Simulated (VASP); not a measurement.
# MoS2 in VASP: single point with PBEsol

Aim: the single point of MoS2 with PBEsol.

Program: VASP 6.6.1. These are calculated values, not measurements. Logs are shortened: lines on timing, memory, paths and dates and some standing lists are left out, and cuts for length are marked.

### 1 The cell of the first run

The cell holds a slab with vacuum, 3 atoms: a = 3.143 Å, b = 3.143 Å, c = 24.860 Å, α = 90.00°, β = 90.00°, γ = 120.00°.

### 2 Single point, PBEsol

File INCAR:

```
SYSTEM = MoS2
  PREC = Accurate
  ENCUT = 400
  EDIFF = 1E-6
  ISMEAR = 0
  SIGMA = 0.04
  LREAL = .False.
  LASPH = .True.
  NELM = 120
  ALGO = Normal
  ISIF = 2
  LWAVE = .False.
  LCHARG = .False.
  LDIPOL = .True.
  IDIPOL = 3
  DIPOL = 0.5 0.5 0.368
  GGA = PS
  NBANDS = 20
  GGA_COMPAT = .False.
  NELMDL = -8
```

File KPOINTS:

```
Automatic mesh
0
Gamma
  12 12 1
  0 0 0
```

File POSCAR:

```
MoS2
1.0
    3.1432510682      0.0000000000      0.0000000000
   -1.5716255341      2.7221352755      0.0000000000
    0.0000000000      0.0000000000     24.8600000000
S Mo
2 1
Direct
    0.6666666667      0.3333333333      0.3050923490
    0.6666666667      0.3333333333      0.4304061954
    0.3333333333      0.6666666667      0.3677456021
```

Potentials or basis: VASP PAW PBE potentials, release 64 (S, Mo_sv).

On the command line:

```bash
> cat potpaw_PBE.64/S/POTCAR potpaw_PBE.64/Mo_sv/POTCAR > POTCAR
> mpirun -np 1 vasp_std > vasp.out
```

OUTCAR:

```text
SYSTEM = MoS2
   PREC = Accurate
   ENCUT = 400
   EDIFF = 1E-6
   ISMEAR = 0
   LREAL = .False.
   LASPH = .True.
   NELM = 120
   ISIF = 2
   GGA = PS
   NELMDL = -8

 ion  position               nearest neighbor table
   1  0.667  0.333  0.305-   3 2.39   3 2.39   3 2.39
   2  0.667  0.333  0.430-   3 2.39   3 2.39   3 2.39
   3  0.333  0.667  0.368-   1 2.39   1 2.39   1 2.39   2 2.39   2 2.39   2 2.39

  LATTYP: Found a hexagonal cell.
 ALAT       =     3.1432510682
 C/A-ratio  =     7.9090086858

  Lattice vectors:

 A1 = (   3.1432510682,   0.0000000000,   0.0000000000)
 A2 = (  -1.5716255341,   2.7221352755,   0.0000000000)
 A3 = (   0.0000000000,   0.0000000000,  24.8600000000)

Analysis of symmetry for initial positions (statically):
=====================================================================
 Subroutine PRICEL returns:
 Original cell was already a primitive cell.

 Routine SETGRP: Setting up the symmetry group for a
 hexagonal supercell.

 Subroutine GETGRP returns: Found 12 space group operations
 (whereof  6 operations were pure point group operations)
 out of a pool of 24 trial point group operations.

The static configuration has the point symmetry C_3v.
 The point group associated with its full space group is D_3h.

Analysis of symmetry for dynamics (positions and initial velocities):
=====================================================================
 Subroutine PRICEL returns:
 Original cell was already a primitive cell.

 Routine SETGRP: Setting up the symmetry group for a
 hexagonal supercell.

 Subroutine GETGRP returns: Found 12 space group operations
 (whereof  6 operations were pure point group operations)
 out of a pool of 24 trial point group operations.

The dynamic configuration has the point symmetry C_3v.
 The point group associated with its full space group is D_3h.

 Subroutine INISYM returns: Found 12 space group operations
 (whereof  6 operations are pure point group operations),
 and found     1 'primitive' translations

----------------------------------------------------------------------------------------

                                     Primitive cell

  volume of cell :     212.7110

  direct lattice vectors                    reciprocal lattice vectors
     3.143251068  0.000000000  0.000000000     0.318141942  0.183679336  0.000000000
    -1.571625534  2.722135275  0.000000000     0.000000000  0.367358672  0.000000000
     0.000000000  0.000000000 24.860000000     0.000000000  0.000000000  0.040225261

  length of vectors
     3.143251068  3.143251068 24.860000000     0.367358672  0.367358672  0.040225261

  position of ions in fractional coordinates (direct lattice)
     0.666666667  0.333333333  0.305092349
     0.666666667  0.333333333  0.430406195
     0.333333333  0.666666667  0.367745602

  ion indices of the primitive-cell ions
   primitive index   ion index
                 1           1
                 2           2
                 3           3

----------------------------------------------------------------------------------------

 KPOINTS: Automatic mesh

Automatic generation of k-mesh.
 Grid dimensions read from file:
 generate k-points for:   12   12    1

 Generating k-lattice:

  Cartesian coordinates                     Fractional coordinates (reciprocal lattice)
     0.026511829  0.015306611  0.000000000     0.083333333  0.000000000  0.000000000
     0.000000000  0.030613223  0.000000000     0.000000000  0.083333333  0.000000000
     0.000000000  0.000000000  0.040225261     0.000000000  0.000000000  1.000000000

  Length of vectors
     0.030613223  0.030613223  0.040225261

  Shift w.r.t. Gamma in fractional coordinates (k-lattice)
     0.000000000  0.000000000  0.000000000

 Subroutine IBZKPT returns following result:
 ===========================================

 Found     19 irreducible k-points:

 Following reciprocal coordinates:
            Coordinates               Weight
  0.000000  0.000000  0.000000      1.000000
  0.083333  0.000000  0.000000      6.000000
  0.166667 -0.000000  0.000000      6.000000
  0.250000  0.000000  0.000000      6.000000
  0.333333  0.000000  0.000000      6.000000
  0.416667 -0.000000  0.000000      6.000000
[... 11 lines left out ...]
  0.333333  0.250000  0.000000     12.000000
  0.333333  0.333333  0.000000      2.000000
   k-points           NKPTS =     19   k-points in BZ     NKDIM =     19   number of bands    NBANDS=     20
   number of dos      NEDOS =    301   number of ions     NIONS =      3
   total plane-waves  NPLWV =  93312
   dimension x,y,z NGX =    24 NGY =   24 NGZ =  162
   dimension x,y,z NGXF=    48 NGYF=   48 NGZF=  324
   ions per type =               2   1
   NGX,Y,Z   is equivalent  to a cutoff of  12.69, 12.69, 10.83 a.u.
   NGXF,Y,Z  is equivalent  to a cutoff of  25.39, 25.39, 21.67 a.u.
 SYSTEM =  MoS2
   PREC   = accura    normal or accurate (medium, high low for compatibility)
   ISTART =      0    job   : 0-new  1-cont  2-samecut
   ICHARG =      2    charge: 1-file 2-atom 10-const
   ISPIN  =      1    spin polarized calculation?
   LNONCOLLINEAR =      F non collinear calculations
   LSORBIT =      F    spin-orbit coupling
   LASPH  =      T    aspherical Exc in radial PAW
   ENCUT  =  400.0 eV  29.40 Ry    5.42 a.u.   5.13  5.13 40.54*2*pi/ulx,y,z
   NELM   =    120;   NELMIN=  2; NELMDL= -8     # of ELM steps
   EDIFF  = 0.1E-05   stopping-criterion for ELM
   LREAL  =      F    real-space projection
   EDIFFG = 0.1E-04   stopping-criterion for IOM
   NSW    =      0    number of steps for IOM
   IBRION =     -1    ionic relax: 0-MD 1-quasi-New 2-CG
   NFREE  =      0    steps in history (QN), initial steepest desc. (CG)
   ISIF   =      2    stress and relaxation
   ISYM   =      2    0-nonsym 1-usesym 2-fastsym
   POTIM  = 0.5000    time-step for ionic-motion
   TEBEG  =    0.0;   TEEND  =   0.0 temperature during run
   PSTRESS=    0.0 pullay stress
   NELECT =      26.0000    total number of electrons
   NUPDOWN=      -1.0000    fix difference up-down
   EMIN   =  10.00;   EMAX   =-10.00  energy-range for DOS
   EFERMI =   0.00;   METHOD = LEGACY
   ISMEAR =     0;   SIGMA  =   0.04  broadening in eV -4-tet -1-fermi 0-gaus
   EFERMI_NEDOS =   21; number of points for ismear=-14 and -15
   IALGO  =     38    algorithm
   IMIX   =      4    mixing-type and parameters
     AMIX     =   0.40;   BMIX     =  1.00
     AMIX_MAG =   1.60;   BMIX_MAG =  1.00
  volume/ion in A,a.u.               =      70.90       478.48
  Fermi-wavevector in a.u.,A,eV,Ry     =   0.812461  1.535329  8.981114  0.660093
  Thomas-Fermi vector in A             =   1.922008
   LORBIT       =      0    0 simple, 1 ext, 2 COOP (PROOUT), +10 PAW based schemes
   GGA     = PS    functional components
   LHFCALC =     F    Hartree Fock is set to
   AEXX    =    0.0000 exact exchange contribution
   IVDW    =     0    specifies the selected vdW correction
   LEPSILON=     F    determine dielectric tensor
   LRPA    =     F    only Hartree local field effects (RPA)
 non-spin polarized calculation
 Gauss-broadening in eV      SIGMA  =   0.04
  energy-cutoff  :      400.00
  volume of cell :      212.71
 maximum number of plane-waves:      3889
 NGX is ok and might be reduce to    24
   NGX = 11   NGY = 11   NGZ = 81

 number of electron      26.0000000 magnetization

 dipolmoment           0.000000      0.000000     -0.001245 electrons x Angstroem

 Free energy of the ion-electron system (eV)
  ---------------------------------------------------
  ext. energy  EPLUGINS =         0.00000000
  ---------------------------------------------------
  free energy    TOTEN  =       -23.42299104 eV

  energy without entropy =      -23.42299104  energy(sigma->0) =      -23.42299104

 E-fermi :  -2.4266     XC(G=0):  -3.1288

 val. band max:       -2.7505420825   @ k =   0.3333   0.3333   0.0000
 cond. band min:      -0.9492565244   @ k =   0.3333   0.3333   0.0000
 fundamental gap:      1.8012855581
 Fermi energy:        -2.4265677364

 k-point     1 :       0.0000    0.0000    0.0000
  band No.  band energies     occupation
      1     -63.4455      2.00000
      2     -37.6589      2.00000
      3     -37.3979      2.00000
      4     -37.3979      2.00000
      5     -16.9629      2.00000
      6     -15.6011      2.00000
[... 12 lines left out ...]
     19       2.9119      0.00000
     20       3.3423      0.00000

 k-point     2 :       0.0833    0.0000    0.0000
  band No.  band energies     occupation
      1     -63.4425      2.00000
      2     -37.6531      2.00000
      3     -37.4275      2.00000
      4     -37.4046      2.00000
      5     -16.8534      2.00000
      6     -15.5564      2.00000
[... 12 lines left out ...]
     19       3.0516      0.00000
     20       3.5125      0.00000

 k-point     3 :       0.1667   -0.0000    0.0000
  band No.  band energies     occupation
      1     -63.4342      2.00000
      2     -37.6370      2.00000
      3     -37.5078      2.00000
      4     -37.4229      2.00000
      5     -16.5417      2.00000
      6     -15.4295      2.00000
[... 12 lines left out ...]
     19       3.4592      0.00000
     20       3.9392      0.00000

 k-point     4 :       0.2500    0.0000    0.0000
  band No.  band energies     occupation
      1     -63.4230      2.00000
      2     -37.6162      2.00000
      3     -37.6151      2.00000
      4     -37.4477      2.00000
      5     -16.0789      2.00000
      6     -15.2426      2.00000
[... 12 lines left out ...]
     19       4.0949      0.00000
     20       4.6096      0.00000

 k-point     5 :       0.3333    0.0000    0.0000
  band No.  band energies     occupation
      1     -63.4117      2.00000
      2     -37.7227      2.00000
      3     -37.5932      2.00000
      4     -37.4725      2.00000
      5     -15.5565      2.00000
      6     -15.0363      2.00000
[... 12 lines left out ...]
     19       4.7808      0.00000
     20       5.2264      0.00000

 k-point     6 :       0.4167   -0.0000    0.0000
  band No.  band energies     occupation
      1     -63.4034      2.00000
      2     -37.7995      2.00000
      3     -37.5769      2.00000
      4     -37.4904      2.00000
      5     -15.1177      2.00000
      6     -14.8698      2.00000
[... 12 lines left out ...]
     19       5.0383      0.00000
     20       5.2971      0.00000

 k-point     7 :       0.5000    0.0000    0.0000
  band No.  band energies     occupation
      1     -63.4004      2.00000
      2     -37.8274      2.00000
      3     -37.5710      2.00000
      4     -37.4969      2.00000
      5     -14.9403      2.00000
      6     -14.8048      2.00000
[... 12 lines left out ...]
     19       5.1452      0.00000
     20       5.5974      0.00000
[... 162 lines left out ...]
 k-point    15 :       0.3333    0.1667    0.0000
  band No.  band energies     occupation
      1     -63.4004      2.00000
      2     -37.7739      2.00000
      3     -37.5710      2.00000
      4     -37.5530      2.00000
      5     -14.9638      2.00000
      6     -14.7851      2.00000
[... 12 lines left out ...]
     19       5.9719      0.00000
     20       5.9868      0.00000

 k-point    16 :       0.4167    0.1667    0.0000
  band No.  band energies     occupation
      1     -63.3978      2.00000
      2     -37.7924      2.00000
      3     -37.5660      2.00000
      4     -37.5647      2.00000
      5     -14.8086      2.00000
      6     -14.7223      2.00000
[... 12 lines left out ...]
     19       6.4869      0.00000
     20       6.5127      0.00000

 k-point    17 :       0.2500    0.2500    0.0000
  band No.  band energies     occupation
      1     -63.4004      2.00000
      2     -37.7486      2.00000
      3     -37.5792      2.00000
      4     -37.5711      2.00000
      5     -14.9715      2.00000
      6     -14.7785      2.00000
[... 12 lines left out ...]
     19       5.7088      0.00000
     20       6.0095      0.00000

 k-point    18 :       0.3333    0.2500    0.0000
  band No.  band energies     occupation
      1     -63.3963      2.00000
      2     -37.7538      2.00000
      3     -37.6221      2.00000
      4     -37.5630      2.00000
      5     -14.7326      2.00000
      6     -14.6716      2.00000
[... 12 lines left out ...]
     19       5.5423      0.00000
     20       6.6300      0.00000

 k-point    19 :       0.3333    0.3333    0.0000
  band No.  band energies     occupation
      1     -63.3948      2.00000
      2     -37.7217      2.00000
      3     -37.6722      2.00000
      4     -37.5601      2.00000
      5     -14.6470      2.00000
      6     -14.6257      2.00000
[... 12 lines left out ...]
     19       4.8864      0.00000
     20       6.9237      0.00000

------------------------ aborting loop because EDIFF is reached ----------------------------------------

 vacuum level on the upper side and lower side of the slab       (xc-potential included)        -0.023         0.003

  FORCE on cell =-STRESS in cart. coord.  units (eV):
  Direction    XX          YY          ZZ          XY          YZ          ZX
  --------------------------------------------------------------------------------------
  -------------------------------------------------------------------------------------
  Total       -0.1695730     -0.1695730     -0.1134125      0.0000000      0.0000000      0.0000000
  in kB       -1.2772543     -1.2772543     -0.8542430      0.0000000      0.0000000      0.0000000
  external PRESSURE =      -1.1362505 kB  Pullay stress =       0.0000000 kB

 VOLUME and BASIS-vectors are now :
 -----------------------------------------------------------------------------
  energy-cutoff  :      400.00
  volume of cell :      212.71
      direct lattice vectors                 reciprocal lattice vectors
     3.143251068  0.000000000  0.000000000     0.318141942  0.183679336  0.000000000
    -1.571625534  2.722135275  0.000000000     0.000000000  0.367358672  0.000000000
     0.000000000  0.000000000 24.860000000     0.000000000  0.000000000  0.040225261

 POSITION                                       TOTAL-FORCE (eV/Angst)
 -----------------------------------------------------------------------------------
      1.57163      0.90738      7.58460        -0.000000      0.000000      0.000058
      1.57163      0.90738     10.69990        -0.000000      0.000000     -0.000058
     -0.00000      1.81476      9.14216         0.000000     -0.000000     -0.000000
 -----------------------------------------------------------------------------------
    total drift:                                0.000000      0.000000     -0.185018

  FREE ENERGIE OF THE ION-ELECTRON SYSTEM (eV)
  ---------------------------------------------------
  free  energy   TOTEN  =       -23.4229910412 eV

  energy  without entropy=      -23.4229910412  energy(sigma->0) =      -23.42299104

 vacuum level on the upper side and lower side of the slab         3.166         3.192
```

It took 96 s on 1 thread of Intel Xeon Platinum 8488C (Sapphire Rapids), shared host; peak memory 0.29 GiB.

What came out:

```
Free energy            : -23.4230 eV
Band gap on the k mesh : 1.80 eV
```

Levels at points of the mesh, in eV from the valence-band top:
```csv
k point,band 10,band 11,band 12,band 13,band 14,band 15,band 16,band 17
"(0.00, 0.00, 0.00)",-1.85,-1.46,-1.46,-0.07,2.89,2.89,3.17,3.17
"(0.50, 0.00, 0.00)",-3.20,-1.92,-0.89,-0.65,2.40,2.91,3.96,4.49
```

Caveat: the PAW data sets were made with another functional, which shifts forces and pressure a little.
